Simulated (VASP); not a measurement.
# AlP in VASP: a series of runs

The runs below take AlP through single point, with PBE+D3(BJ).

Program: VASP 6.6.1. These are calculated values, not measurements. Logs are shortened: lines on timing, memory, paths and dates and some standing lists are left out, and cuts for length are marked.

## 1. The cell of the first run

The cell holds a slab with vacuum, 4 atoms: a = 3.926 Å, b = 3.926 Å, c = 17.518 Å, α = 90.00°, β = 90.00°, γ = 120.00°.

## 2. Single point, PBE+D3(BJ) (layers slid over each other)

INCAR

```
SYSTEM = AlP
ALGO = Normal
DIPOL = 0.5 0.5 0.383
EDIFF = 1E-6
ENCUT = 400
GGA = PE
GGA_COMPAT = .False.
IDIPOL = 3
ISIF = 2
ISMEAR = 0
IVDW = 12
LASPH = .True.
LCHARG = .False.
LDIPOL = .True.
LREAL = .False.
LWAVE = .False.
NBANDS = 16
NELM = 120
NELMDL = -8
PREC = Accurate
SIGMA = 0.05
```

KPOINTS

```
k-points
0
Gamma
  9 9 1
  0 0 0
```

POSCAR

```
AlP
1.0
    3.9263056458      0.0000000000      0.0000000000
   -1.9631528229      3.4002804323      0.0000000000
    0.0000000000      0.0000000000     17.5175017991
Al P
2 2
Direct
    0.3333333333      0.6666666667      0.2573854966
    1.0000000000      1.0000000000      0.5090624166
    0.6666666667      0.3333333333      0.2568859448
    0.6666666667      1.3333333333      0.5085628648
```

Potentials or basis: VASP PAW PBE potentials, release 64 (Al, P).

Launch:

```sh
> cat potpaw_PBE.64/Al/POTCAR potpaw_PBE.64/P/POTCAR > POTCAR
> mpirun -np 1 vasp_std > vasp.out
```

OUTCAR:

```text
SYSTEM = AlP
   EDIFF = 1E-6
   ENCUT = 400
   GGA = PE
   ISIF = 2
   ISMEAR = 0
   IVDW = 12
   LASPH = .True.
   LREAL = .False.
   NELM = 120
   NELMDL = -8
   PREC = Accurate
 IVDW          = 12

 ion  position               nearest neighbor table
   1  0.333  0.667  0.257-   3 2.27   3 2.27   3 2.27
   2  0.000  0.000  0.509-   4 2.27   4 2.27   4 2.27
   3  0.667  0.333  0.257-   1 2.27   1 2.27   1 2.27
   4  0.667  0.333  0.509-   2 2.27   2 2.27   2 2.27

  LATTYP: Found a hexagonal cell.
 ALAT       =     3.9263056458
 C/A-ratio  =     4.4615736469

  Lattice vectors:

 A1 = (   3.9263056458,   0.0000000000,   0.0000000000)
 A2 = (  -1.9631528229,   3.4002804323,   0.0000000000)
 A3 = (   0.0000000000,   0.0000000000,  17.5175017991)

Analysis of symmetry for initial positions (statically):
=====================================================================
 Subroutine PRICEL returns:
 Original cell was already a primitive cell.

 Routine SETGRP: Setting up the symmetry group for a
 hexagonal supercell.

 Subroutine GETGRP returns: Found  6 space group operations
 (whereof  6 operations were pure point group operations)
 out of a pool of 24 trial point group operations.

The static configuration has the point symmetry C_3v.

Analysis of symmetry for dynamics (positions and initial velocities):
=====================================================================
 Subroutine PRICEL returns:
 Original cell was already a primitive cell.

 Routine SETGRP: Setting up the symmetry group for a
 hexagonal supercell.

 Subroutine GETGRP returns: Found  6 space group operations
 (whereof  6 operations were pure point group operations)
 out of a pool of 24 trial point group operations.

The dynamic configuration has the point symmetry C_3v.

 Subroutine INISYM returns: Found  6 space group operations
 (whereof  6 operations are pure point group operations),
 and found     1 'primitive' translations

----------------------------------------------------------------------------------------

                                     Primitive cell

  volume of cell :     233.8681

  direct lattice vectors                    reciprocal lattice vectors
     3.926305646  0.000000000  0.000000000     0.254692347  0.147046695  0.000000000
    -1.963152823  3.400280432  0.000000000     0.000000000  0.294093390  0.000000000
     0.000000000  0.000000000 17.517501799     0.000000000  0.000000000  0.057085766

  length of vectors
     3.926305646  3.926305646 17.517501799     0.294093390  0.294093390  0.057085766

  position of ions in fractional coordinates (direct lattice)
     0.333333333  0.666666667  0.257385497
     0.000000000  0.000000000  0.509062417
     0.666666667  0.333333333  0.256885945
     0.666666667  0.333333333  0.508562865

  ion indices of the primitive-cell ions
   primitive index   ion index
                 1           1
                 2           2
                 3           3
                 4           4

----------------------------------------------------------------------------------------

 KPOINTS: k-points

Automatic generation of k-mesh.
 Grid dimensions read from file:
 generate k-points for:    9    9    1

 Generating k-lattice:

  Cartesian coordinates                     Fractional coordinates (reciprocal lattice)
     0.028299150  0.016338522  0.000000000     0.111111111  0.000000000  0.000000000
     0.000000000  0.032677043  0.000000000     0.000000000  0.111111111  0.000000000
     0.000000000  0.000000000  0.057085766     0.000000000  0.000000000  1.000000000

  Length of vectors
     0.032677043  0.032677043  0.057085766

  Shift w.r.t. Gamma in fractional coordinates (k-lattice)
     0.000000000  0.000000000  0.000000000

 Subroutine IBZKPT returns following result:
 ===========================================

 Found     12 irreducible k-points:

 Following reciprocal coordinates:
            Coordinates               Weight
  0.000000  0.000000  0.000000      1.000000
  0.111111 -0.000000  0.000000      6.000000
  0.222222 -0.000000  0.000000      6.000000
  0.333333 -0.000000  0.000000      6.000000
  0.444444 -0.000000  0.000000      6.000000
  0.111111  0.111111  0.000000      6.000000
  0.222222  0.111111  0.000000     12.000000
  0.333333  0.111111  0.000000     12.000000
  0.444444  0.111111  0.000000      6.000000
  0.222222  0.222222  0.000000      6.000000
  0.333333  0.222222  0.000000     12.000000
  0.333333  0.333333  0.000000      2.000000
   k-points           NKPTS =     12   k-points in BZ     NKDIM =     12   number of bands    NBANDS=     16
   number of dos      NEDOS =    301   number of ions     NIONS =      4
   total plane-waves  NPLWV =  94080
   dimension x,y,z NGX =    28 NGY =   28 NGZ =  120
   dimension x,y,z NGXF=    56 NGYF=   56 NGZF=  240
   ions per type =               2   2
   NGX,Y,Z   is equivalent  to a cutoff of  11.86, 11.86, 11.39 a.u.
   NGXF,Y,Z  is equivalent  to a cutoff of  23.71, 23.71, 22.78 a.u.
 SYSTEM =  AlP
   PREC   = accura    normal or accurate (medium, high low for compatibility)
   ISTART =      0    job   : 0-new  1-cont  2-samecut
   ICHARG =      2    charge: 1-file 2-atom 10-const
   ISPIN  =      1    spin polarized calculation?
   LNONCOLLINEAR =      F non collinear calculations
   LSORBIT =      F    spin-orbit coupling
   LASPH  =      T    aspherical Exc in radial PAW
   ENCUT  =  400.0 eV  29.40 Ry    5.42 a.u.   6.40  6.40 28.57*2*pi/ulx,y,z
   NELM   =    120;   NELMIN=  2; NELMDL= -8     # of ELM steps
   EDIFF  = 0.1E-05   stopping-criterion for ELM
   LREAL  =      F    real-space projection
   EDIFFG = 0.1E-04   stopping-criterion for IOM
   NSW    =      0    number of steps for IOM
   IBRION =     -1    ionic relax: 0-MD 1-quasi-New 2-CG
   NFREE  =      0    steps in history (QN), initial steepest desc. (CG)
   ISIF   =      2    stress and relaxation
   ISYM   =      2    0-nonsym 1-usesym 2-fastsym
   POTIM  = 0.5000    time-step for ionic-motion
   TEBEG  =    0.0;   TEEND  =   0.0 temperature during run
   PSTRESS=    0.0 pullay stress
   NELECT =      16.0000    total number of electrons
   NUPDOWN=      -1.0000    fix difference up-down
   EMIN   =  10.00;   EMAX   =-10.00  energy-range for DOS
   EFERMI =   0.00;   METHOD = LEGACY
   ISMEAR =     0;   SIGMA  =   0.05  broadening in eV -4-tet -1-fermi 0-gaus
   EFERMI_NEDOS =   21; number of points for ismear=-14 and -15
   IALGO  =     38    algorithm
   IMIX   =      4    mixing-type and parameters
     AMIX     =   0.40;   BMIX     =  1.00
     AMIX_MAG =   1.60;   BMIX_MAG =  1.00
  volume/ion in A,a.u.               =      58.47       394.55
  Fermi-wavevector in a.u.,A,eV,Ry     =   0.669563  1.265290  6.099682  0.448314
  Thomas-Fermi vector in A             =   1.744815
   LORBIT       =      0    0 simple, 1 ext, 2 COOP (PROOUT), +10 PAW based schemes
   GGA     = PE    functional components
   LHFCALC =     F    Hartree Fock is set to
   AEXX    =    0.0000 exact exchange contribution
   IVDW    =    12    specifies the selected vdW correction
   LEPSILON=     F    determine dielectric tensor
   LRPA    =     F    only Hartree local field effects (RPA)
 non-spin polarized calculation
 Gauss-broadening in eV      SIGMA  =   0.05
  energy-cutoff  :      400.00
  volume of cell :      233.87
 maximum number of plane-waves:      4281
 NGX is ok and might be reduce to    28
   NGX = 13   NGY = 13   NGZ = 57

 number of electron      15.9999998 magnetization

 dipolmoment           0.000000      0.000000     -0.003286 electrons x Angstroem

 Free energy of the ion-electron system (eV)
  ---------------------------------------------------
  ext. energy  EPLUGINS =         0.00000000
  ---------------------------------------------------
  free energy    TOTEN  =       -18.63665439 eV

  energy without entropy =      -18.63665439  energy(sigma->0) =      -18.63665439

 E-fermi :  -1.3700     XC(G=0):  -4.2314

 val. band max:       -1.6143824932   @ k =   0.3333   0.3333   0.0000
 cond. band min:       0.3287378038   @ k =   0.0000   0.0000   0.0000
 fundamental gap:      1.9431202969
 Fermi energy:        -1.3700316160

 k-point     1 :       0.0000    0.0000    0.0000
  band No.  band energies     occupation
      1     -12.5231      2.00000
      2     -12.4445      2.00000
      3      -4.1556      2.00000
      4      -3.4022      2.00000
      5      -2.8250      2.00000
      6      -2.8250      2.00000
[... 8 lines left out ...]
     15       2.7497      0.00000
     16       3.0732      0.00000

 k-point     2 :       0.1111   -0.0000    0.0000
  band No.  band energies     occupation
      1     -12.4118      2.00000
      2     -12.3342      2.00000
      3      -4.0334      2.00000
      4      -3.5996      2.00000
      5      -3.5473      2.00000
      6      -3.2776      2.00000
[... 8 lines left out ...]
     15       3.1783      0.00000
     16       3.2505      0.00000

 k-point     3 :       0.2222   -0.0000    0.0000
  band No.  band energies     occupation
      1     -12.0959      2.00000
      2     -12.0213      2.00000
      3      -4.9894      2.00000
      4      -4.9089      2.00000
      5      -3.6580      2.00000
      6      -3.3208      2.00000
[... 8 lines left out ...]
     15       3.9799      0.00000
     16       4.2386      0.00000
[... 134 lines left out ...]
 k-point    11 :       0.3333    0.2222    0.0000
  band No.  band energies     occupation
      1     -11.0970      2.00000
      2     -11.0369      2.00000
      3      -6.9434      2.00000
      4      -6.8718      2.00000
      5      -5.0144      2.00000
      6      -4.9561      2.00000
[... 8 lines left out ...]
     15       4.5145      0.00000
     16       5.0615      0.00000

 k-point    12 :       0.3333    0.3333    0.0000
  band No.  band energies     occupation
      1     -10.9777      2.00000
      2     -10.9197      2.00000
      3      -6.9468      2.00000
      4      -6.9245      2.00000
      5      -5.3866      2.00000
      6      -5.3641      2.00000
[... 8 lines left out ...]
     15       4.6254      0.00000
     16       4.6330      0.00000

------------------------ aborting loop because EDIFF is reached ----------------------------------------

 vacuum level on the upper side and lower side of the slab       (xc-potential included)        -0.162        -0.109

 Edisp (eV)   -0.64084

 E8    (eV) :    -0.2709

  FORCE on cell =-STRESS in cart. coord.  units (eV):
  Direction    XX          YY          ZZ          XY          YZ          ZX
  --------------------------------------------------------------------------------------
  -------------------------------------------------------------------------------------
  Total      -0.23038    -0.23038    -0.10681     0.00000    -0.00000     0.00000
  in kB      -1.57829    -1.57829    -0.73175     0.00000    -0.00000     0.00000
  external pressure =       -1.30 kB  Pullay stress =        0.00 kB

 VOLUME and BASIS-vectors are now :
 -----------------------------------------------------------------------------
  energy-cutoff  :      400.00
  volume of cell :      233.87
      direct lattice vectors                 reciprocal lattice vectors
     3.926305646  0.000000000  0.000000000     0.254692347  0.147046695  0.000000000
    -1.963152823  3.400280432  0.000000000     0.000000000  0.294093390  0.000000000
     0.000000000  0.000000000 17.517501799     0.000000000  0.000000000  0.057085766

 POSITION                                       TOTAL-FORCE (eV/Angst)
 -----------------------------------------------------------------------------------
     -0.00000      2.26685      4.50875         0.000000      0.000000      0.020023
      0.00000      0.00000      8.91750        -0.000000     -0.000000     -0.020802
      1.96315      1.13343      4.50000         0.000000      0.000000     -0.000714
      1.96315      1.13343      8.90875         0.000000      0.000000      0.001492
 -----------------------------------------------------------------------------------
    total drift:                                0.000000     -0.000000     -0.000059

  FREE ENERGIE OF THE ION-ELECTRON SYSTEM (eV)
  ---------------------------------------------------
  free  energy   TOTEN  =       -19.2774942293 eV

  energy  without entropy=      -19.2774942293  energy(sigma->0) =      -19.27749423

 vacuum level on the upper side and lower side of the slab         3.371         3.432
```

Run time: 1.8 min. Hardware: 1 thread of Intel Xeon (Emerald Rapids), shared host; peak memory 0.29 GiB.

What came out:

```
Free energy                : -19.2775 eV
Largest force              : 0.021 eV/Å
Band gap on the k mesh     : 1.94 eV (least direct gap 2.22 eV)
Dispersion energy per atom : -0.160 eV
```

Forces in eV/Å, atoms in the order of the input:
```
Al   0.000  0.000  0.020
Al   0.000  0.000 -0.021
P    0.000  0.000 -0.001
P    0.000  0.000  0.001
```

Caveat: the cell differs from its parent crystal (layers slid over each other).

(Part 1 of 2 ends here.)
